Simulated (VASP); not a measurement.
# Ga2Sb2CO in VASP: a series of runs

The runs below take Ga2Sb2CO through single point, with PBE+D3(BJ).

Everything below comes from runs of VASP 6.6.1. Logs are shortened: lines on timing, memory, paths and dates and some standing lists are left out, and cuts for length are marked.

### 1 The cell of the first run

The cell holds a slab with vacuum, 6 atoms: a = 4.334 Å, b = 4.334 Å, c = 23.620 Å, α = 90.00°, β = 90.00°, γ = 120.00°.

### 2 Single point, PBE+D3(BJ)

Contents of INCAR:

```
SYSTEM = Ga2Sb2CO
ALGO = Normal ; DIPOL = 0.5 0.5 0.348
EDIFF = 1E-6 ; ENCUT = 520
GGA = PE ; GGA_COMPAT = .False.
IDIPOL = 3 ; ISIF = 2
ISMEAR = 0 ; IVDW = 12
LASPH = .True. ; LCHARG = .True.
LDIPOL = .True. ; LELF = .True.
LREAL = .False. ; LVACPOTAV = .True.
LVHAR = .True. ; LWAVE = .False.
NBANDS = 42 ; NELM = 120
NELMDL = -8 ; PREC = Accurate
SIGMA = 0.1
```

Contents of KPOINTS:

```
k-points
0
Gamma
  6 6 1
  0 0 0
```

Contents of POSCAR:

```
Ga2Sb2CO
1.0
    4.3343814647      0.0000000000      0.0000000000
   -2.1671907324      3.7536844581      0.0000000000
    0.0000000000      0.0000000000     23.6197422994
Sb Ga O C
2 2 1 1
Direct
    0.0000000000      0.0000000000      0.1693498578
    0.3333333333      0.6666666667      0.3259656336
    0.3333333333      0.6666666667      0.2068080104
    0.6666666667      0.3333333333      0.3585874135
    0.6666666667      0.5555555556      0.4898335533
    0.6666666667      0.5555555556      0.5385216375
```

Potentials or basis: VASP PAW PBE potentials, release 64 (Sb_d_GW, Ga_d, O, C).

Run with:

```console
$ cat potpaw_PBE.64/Sb_d_GW/POTCAR potpaw_PBE.64/Ga_d/POTCAR potpaw_PBE.64/O/POTCAR potpaw_PBE.64/C/POTCAR > POTCAR
$ mpirun -np 1 vasp_std > vasp.out
```

OUTCAR:

```text
SYSTEM = Ga2Sb2CO
   EDIFF = 1E-6
   ENCUT = 520
   GGA = PE
   ISIF = 2
   ISMEAR = 0
   IVDW = 12
   LASPH = .True.
   LREAL = .False.
   NELM = 120
   NELMDL = -8
   PREC = Accurate
 IVDW          = 12

 ion  position               nearest neighbor table
   1  0.000  0.000  0.169-   3 2.65   3 2.65   3 2.65
   2  0.333  0.667  0.326-   4 2.62   4 2.62   4 2.62   3 2.81
   3  0.333  0.667  0.207-   1 2.65   1 2.65   1 2.65   2 2.81
   4  0.667  0.333  0.359-   2 2.62   2 2.62   2 2.62
   5  0.667  0.556  0.490-   6 1.15
   6  0.667  0.556  0.539-   5 1.15

  LATTYP: Found a hexagonal cell.
 ALAT       =     4.3343814647
 C/A-ratio  =     5.4493916818

  Lattice vectors:

 A1 = (   4.3343814647,   0.0000000000,   0.0000000000)
 A2 = (  -2.1671907324,   3.7536844581,   0.0000000000)
 A3 = (   0.0000000000,   0.0000000000,  23.6197422994)

Analysis of symmetry for initial positions (statically):
=====================================================================
 Subroutine PRICEL returns:
 Original cell was already a primitive cell.

 Routine SETGRP: Setting up the symmetry group for a
 hexagonal supercell.

 Subroutine GETGRP returns: Found  1 space group operations
 (whereof  1 operations were pure point group operations)
 out of a pool of 24 trial point group operations.

The static configuration has the point symmetry C_1 .

Analysis of symmetry for dynamics (positions and initial velocities):
=====================================================================
 Subroutine PRICEL returns:
 Original cell was already a primitive cell.

 Routine SETGRP: Setting up the symmetry group for a
 hexagonal supercell.

 Subroutine GETGRP returns: Found  1 space group operations
 (whereof  1 operations were pure point group operations)
 out of a pool of 24 trial point group operations.

The dynamic configuration has the point symmetry C_1 .

 Subroutine INISYM returns: Found  1 space group operations
 (whereof  1 operations are pure point group operations),
 and found     1 'primitive' translations

----------------------------------------------------------------------------------------

                                     Primitive cell

  volume of cell :     384.2909

  direct lattice vectors                    reciprocal lattice vectors
     4.334381465  0.000000000  0.000000000     0.230713427  0.133202459  0.000000000
    -2.167190732  3.753684458  0.000000000     0.000000000  0.266404918  0.000000000
     0.000000000  0.000000000 23.619742299     0.000000000  0.000000000  0.042337464

  length of vectors
     4.334381465  4.334381465 23.619742299     0.266404918  0.266404918  0.042337464

  position of ions in fractional coordinates (direct lattice)
     0.000000000  0.000000000  0.169349858
     0.333333333  0.666666667  0.325965634
     0.333333333  0.666666667  0.206808010
     0.666666667  0.333333333  0.358587413
     0.666666667  0.555555556  0.489833553
     0.666666667  0.555555556  0.538521637

  ion indices of the primitive-cell ions
   primitive index   ion index
                 1           1
                 2           2
                 3           3
                 4           4
                 5           5
                 6           6

----------------------------------------------------------------------------------------

 KPOINTS: k-points

Automatic generation of k-mesh.
 Grid dimensions read from file:
 generate k-points for:    6    6    1

 Generating k-lattice:

  Cartesian coordinates                     Fractional coordinates (reciprocal lattice)
     0.038452238  0.022200410  0.000000000     0.166666667  0.000000000  0.000000000
     0.000000000  0.044400820  0.000000000     0.000000000  0.166666667  0.000000000
     0.000000000  0.000000000  0.042337464     0.000000000  0.000000000  1.000000000

  Length of vectors
     0.044400820  0.044400820  0.042337464

  Shift w.r.t. Gamma in fractional coordinates (k-lattice)
     0.000000000  0.000000000  0.000000000

 Subroutine IBZKPT returns following result:
 ===========================================

 Found     20 irreducible k-points:

 Following reciprocal coordinates:
            Coordinates               Weight
  0.000000  0.000000  0.000000      1.000000
  0.166667  0.000000  0.000000      2.000000
  0.000000  0.166667  0.000000      2.000000
 -0.166667  0.166667  0.000000      2.000000
  0.333333  0.000000  0.000000      2.000000
  0.000000  0.333333  0.000000      2.000000
[... 12 lines left out ...]
  0.500000 -0.166667  0.000000      2.000000
  0.333333  0.333333  0.000000      2.000000
   k-points           NKPTS =     20   k-points in BZ     NKDIM =     20   number of bands    NBANDS=     42
   number of dos      NEDOS =    301   number of ions     NIONS =      6
   total plane-waves  NPLWV = 184320
   dimension x,y,z NGX =    32 NGY =   32 NGZ =  180
   dimension x,y,z NGXF=    64 NGYF=   64 NGZF=  360
   ions per type =               2   2   1   1
   NGX,Y,Z   is equivalent  to a cutoff of  12.27, 12.27, 12.67 a.u.
   NGXF,Y,Z  is equivalent  to a cutoff of  24.55, 24.55, 25.34 a.u.
 SYSTEM =  Ga2Sb2CO
   PREC   = accura    normal or accurate (medium, high low for compatibility)
   ISTART =      0    job   : 0-new  1-cont  2-samecut
   ICHARG =      2    charge: 1-file 2-atom 10-const
   ISPIN  =      1    spin polarized calculation?
   LNONCOLLINEAR =      F non collinear calculations
   LSORBIT =      F    spin-orbit coupling
   LASPH  =      T    aspherical Exc in radial PAW
   ENCUT  =  520.0 eV  38.22 Ry    6.18 a.u.   8.06  8.06 43.92*2*pi/ulx,y,z
   NELM   =    120;   NELMIN=  2; NELMDL= -8     # of ELM steps
   EDIFF  = 0.1E-05   stopping-criterion for ELM
   LREAL  =      F    real-space projection
   EDIFFG = 0.1E-04   stopping-criterion for IOM
   NSW    =      0    number of steps for IOM
   IBRION =     -1    ionic relax: 0-MD 1-quasi-New 2-CG
   NFREE  =      0    steps in history (QN), initial steepest desc. (CG)
   ISIF   =      2    stress and relaxation
   ISYM   =      2    0-nonsym 1-usesym 2-fastsym
   POTIM  = 0.5000    time-step for ionic-motion
   TEBEG  =    0.0;   TEEND  =   0.0 temperature during run
   PSTRESS=    0.0 pullay stress
   NELECT =      66.0000    total number of electrons
   NUPDOWN=      -1.0000    fix difference up-down
   EMIN   =  10.00;   EMAX   =-10.00  energy-range for DOS
   EFERMI =   0.00;   METHOD = LEGACY
   ISMEAR =     0;   SIGMA  =   0.10  broadening in eV -4-tet -1-fermi 0-gaus
   EFERMI_NEDOS =   21; number of points for ismear=-14 and -15
   IALGO  =     38    algorithm
   IMIX   =      4    mixing-type and parameters
     AMIX     =   0.40;   BMIX     =  1.00
     AMIX_MAG =   1.60;   BMIX_MAG =  1.00
  volume/ion in A,a.u.               =      64.05       432.22
  Fermi-wavevector in a.u.,A,eV,Ry     =   0.909989  1.719630 11.266711  0.828080
  Thomas-Fermi vector in A             =   2.034098
   LORBIT       =      0    0 simple, 1 ext, 2 COOP (PROOUT), +10 PAW based schemes
   GGA     = PE    functional components
   LHFCALC =     F    Hartree Fock is set to
   AEXX    =    0.0000 exact exchange contribution
   IVDW    =    12    specifies the selected vdW correction
   LEPSILON=     F    determine dielectric tensor
   LRPA    =     F    only Hartree local field effects (RPA)
 non-spin polarized calculation
 Gauss-broadening in eV      SIGMA  =   0.10
  energy-cutoff  :      520.00
  volume of cell :      384.29
 maximum number of plane-waves:     10378
   NGX = 17   NGY = 17   NGZ = 87

 dipolmoment           0.000000      0.000000      0.000060 electrons x Angstroem

 number of electron      66.0000000 magnetization

 dipolmoment           0.000000      0.000000     -0.117823 electrons x Angstroem

 Free energy of the ion-electron system (eV)
  ---------------------------------------------------
  ext. energy  EPLUGINS =         0.00000000
  ---------------------------------------------------
  free energy    TOTEN  =       -28.27736756 eV

  energy without entropy =      -28.27051623  energy(sigma->0) =      -28.27394189

 E-fermi :  -1.1893     XC(G=0):  -4.1708

 val. band max:       -1.2057425455   @ k =   0.0000   0.0000   0.0000
 cond. band min:      -1.1616617117   @ k =   0.3333   0.3333   0.0000
 fundamental gap:      0.0440808338
 Fermi energy:        -1.1893314351

 k-point     1 :       0.0000    0.0000    0.0000
  band No.  band energies     occupation
      1     -30.4529      2.00000
      2     -30.4437      2.00000
      3     -30.4412      2.00000
      4     -30.4282      2.00000
      5     -30.4262      2.00000
      6     -29.4591      2.00000
[... 34 lines left out ...]
     41       2.0392      0.00000
     42       2.4842      0.00000

 k-point     2 :       0.1667    0.0000    0.0000
  band No.  band energies     occupation
      1     -30.4523      2.00000
      2     -30.4438      2.00000
      3     -30.4407      2.00000
      4     -30.4280      2.00000
      5     -30.4261      2.00000
      6     -29.4591      2.00000
[... 34 lines left out ...]
     41       2.6158      0.00000
     42       2.7369      0.00000

 k-point     3 :       0.0000    0.1667    0.0000
  band No.  band energies     occupation
      1     -30.4523      2.00000
      2     -30.4439      2.00000
      3     -30.4406      2.00000
      4     -30.4279      2.00000
      5     -30.4262      2.00000
      6     -29.4592      2.00000
[... 34 lines left out ...]
     41       2.6401      0.00000
     42       2.6915      0.00000

 k-point     4 :      -0.1667    0.1667    0.0000
  band No.  band energies     occupation
      1     -30.4523      2.00000
      2     -30.4430      2.00000
      3     -30.4415      2.00000
      4     -30.4284      2.00000
      5     -30.4257      2.00000
      6     -29.4587      2.00000
[... 664 lines left out ...]
     41       3.6798      0.00000
     42       3.8659      0.00000

 k-point    19 :       0.5000   -0.1667    0.0000
  band No.  band energies     occupation
      1     -30.4505      2.00000
      2     -30.4436      2.00000
      3     -30.4400      2.00000
      4     -30.4280      2.00000
      5     -30.4252      2.00000
      6     -29.4587      2.00000
[... 34 lines left out ...]
     41       3.4834      0.00000
     42       3.8787      0.00000

 k-point    20 :       0.3333    0.3333    0.0000
  band No.  band energies     occupation
      1     -30.4500      2.00000
      2     -30.4433      2.00000
      3     -30.4403      2.00000
      4     -30.4276      2.00000
      5     -30.4254      2.00000
      6     -29.4575      2.00000
[... 34 lines left out ...]
     41       4.1339      0.00000
     42       4.3175      0.00000

------------------------ aborting loop because EDIFF is reached ----------------------------------------

 Edisp (eV)   -0.99958

 E8    (eV) :    -0.4647

  FORCE on cell =-STRESS in cart. coord.  units (eV):
  Direction    XX          YY          ZZ          XY          YZ          ZX
  --------------------------------------------------------------------------------------
  -------------------------------------------------------------------------------------
  Total      -0.07129    -0.05332    -0.83670    -0.01258     0.05051     0.01314
  in kB      -0.29724    -0.22228    -3.48833    -0.05245     0.21057     0.05478
  external pressure =       -1.34 kB  Pullay stress =        0.00 kB

 VOLUME and BASIS-vectors are now :
 -----------------------------------------------------------------------------
  energy-cutoff  :      520.00
  volume of cell :      384.29
      direct lattice vectors                 reciprocal lattice vectors
     4.334381465  0.000000000  0.000000000     0.230713427  0.133202459  0.000000000
    -2.167190732  3.753684458  0.000000000     0.000000000  0.266404918  0.000000000
     0.000000000  0.000000000 23.619742299     0.000000000  0.000000000  0.042337464

 POSITION                                       TOTAL-FORCE (eV/Angst)
 -----------------------------------------------------------------------------------
      0.00000      0.00000      4.00000        -0.005156      0.003036      0.169633
     -0.00000      2.50246      7.69922         0.001298     -0.007864     -0.004214
     -0.00000      2.50246      4.88475         0.000416      0.000004     -0.153071
      2.16719      1.25123      8.46974         0.006320     -0.017910     -0.072950
      1.68559      2.08538     11.56974        -0.004434      0.033094      0.700300
      1.68559      2.08538     12.71974         0.001556     -0.010360     -0.639697
 -----------------------------------------------------------------------------------
    total drift:                                0.000133      0.000128     -0.000712

  FREE ENERGIE OF THE ION-ELECTRON SYSTEM (eV)
  ---------------------------------------------------
  free  energy   TOTEN  =       -29.2769437756 eV

  energy  without entropy=      -29.2700924444  energy(sigma->0) =      -29.27351811

 vacuum level on the upper side and lower side of the slab         2.381         3.692
```

It took 14 min on 1 thread of Intel Xeon Platinum 8375C at 2.90GHz (Ice Lake), shared host; peak memory 0.69 GiB.

What came out:

```
Free energy                : -29.2769 eV
Largest force              : 0.701 eV/Å
Band gap on the k mesh     : 0.04 eV (least direct gap 0.11 eV)
Dispersion energy per atom : -0.167 eV
```

Forces on the atoms (eV/Å):
```
Sb  -0.005  0.003  0.170
Sb   0.001 -0.008 -0.004
Ga   0.000  0.000 -0.153
Ga   0.006 -0.018 -0.073
O   -0.004  0.033  0.700
C    0.002 -0.010 -0.640
```

Levels at points of the mesh, in eV from the valence-band top:
| k point | band 29 | band 30 | band 31 | band 32 | band 33 | band 34 | band 35 | band 36 | band 37 | band 38 |
| --- | --- | --- | --- | --- | --- | --- | --- | --- | --- | --- |
| (0.00, 0.00, 0.00) | -2.11 | -1.16 | -1.16 | 0.00 | 0.00 | 0.11 | 0.90 | 1.22 | 1.23 | 1.81 |
| (0.50, 0.00, 0.00) | -5.92 | -2.55 | -2.50 | -1.30 | -1.20 | 0.39 | 0.45 | 1.10 | 1.17 | 1.65 |
| (0.00, 0.50, 0.00) | -5.91 | -2.54 | -2.50 | -1.30 | -1.20 | 0.29 | 0.54 | 1.09 | 1.16 | 1.64 |
| (0.50, 0.50, 0.00) | -5.91 | -2.56 | -2.50 | -1.30 | -1.21 | 0.35 | 0.52 | 1.09 | 1.16 | 1.67 |

Caveat: spin-orbit coupling is left out, which moves the levels of the heavy elements.

### 3 Single point, PBE+D3(BJ)

Contents of INCAR:

```
PREC     = Accurate       # precision mode
ENCUT    = 520            # plane-wave cutoff, eV
EDIFF    = 1E-6           # SCF threshold, eV
ISMEAR   = 0              # smearing method
SIGMA    = 0.1            # smearing width, eV
LREAL    = F              # projectors in reciprocal space
LASPH    = T              # aspherical terms in the spheres
NELM     = 120            # most SCF steps
ALGO     = Normal         # electronic algorithm
ISIF     = 2              # what is computed and relaxed
LWAVE    = F              # write WAVECAR
LCHARG   = T              # write CHGCAR
LDIPOL   = T            
IDIPOL   = 3            
DIPOL    = 0.5 0.5 0.348
GGA      = PE             # functional
IVDW     = 12             # dispersion correction
LELF     = T              # ELF
LVHAR    = T            
LVACPOTAV= T            
NBANDS   = 42             # bands
GGA_COMPAT= F            
NELMDL   = -8
```

Contents of KPOINTS:

```
regular mesh
0
Gamma
  6 6 1
```

POSCAR: that of step 2 with these lines changed.

```diff
@@ -12,3 +12,3 @@
     0.6666666667      0.3333333333      0.3585874135
-    0.6666666667      0.5555555556      0.4898335533
-    0.6666666667      0.5555555556      0.5385216375
+    0.8888888889      1.0000000000      0.4898335533
+    0.8888888889      1.0000000000      0.5385216375
```

Potentials or basis: VASP PAW PBE potentials, release 64 (Sb_d_GW, Ga_d, O, C).

Run with:

```console
$ cat potpaw_PBE.64/Sb_d_GW/POTCAR potpaw_PBE.64/Ga_d/POTCAR potpaw_PBE.64/O/POTCAR potpaw_PBE.64/C/POTCAR > POTCAR
$ mpirun -np 1 vasp_std > vasp.out
```

Wall time 17 min (1 thread of AMD EPYC 7R13 (Zen 3), shared host); peak memory 0.65 GiB.

It converged, with:

| Property | Result |
| --- | --- |
| Free energy | -29.3042 eV |
| Largest force | 0.667 eV/Å |
| Band gap on the k mesh | 0.02 eV (least direct gap 0.15 eV) |
| Dispersion energy per atom | -0.167 eV |

Forces in eV/Å, atoms in the order of the input:
```
Sb  -0.002 -0.001  0.162
Sb  -0.004  0.000 -0.010
Ga   0.000  0.000 -0.140
Ga  -0.006  0.001  0.005
O    0.015 -0.001  0.649
C   -0.003  0.000 -0.667
```

Levels at points of the mesh, in eV from the valence-band top:
| k point | band 31 | band 32 | band 33 | band 34 | band 35 | band 36 |
| --- | --- | --- | --- | --- | --- | --- |
| (0.00, 0.00, 0.00) | -1.12 | 0.00 | 0.00 | 0.15 | 0.90 | 1.48 |
| (0.50, 0.00, 0.00) | -2.46 | -1.30 | -1.20 | 0.40 | 0.72 | 1.21 |
| (0.00, 0.50, 0.00) | -2.46 | -1.30 | -1.20 | 0.38 | 0.74 | 1.21 |
| (0.50, 0.50, 0.00) | -2.46 | -1.30 | -1.20 | 0.36 | 0.75 | 1.20 |

Caveat: spin-orbit coupling is left out, which moves the levels of the heavy elements.
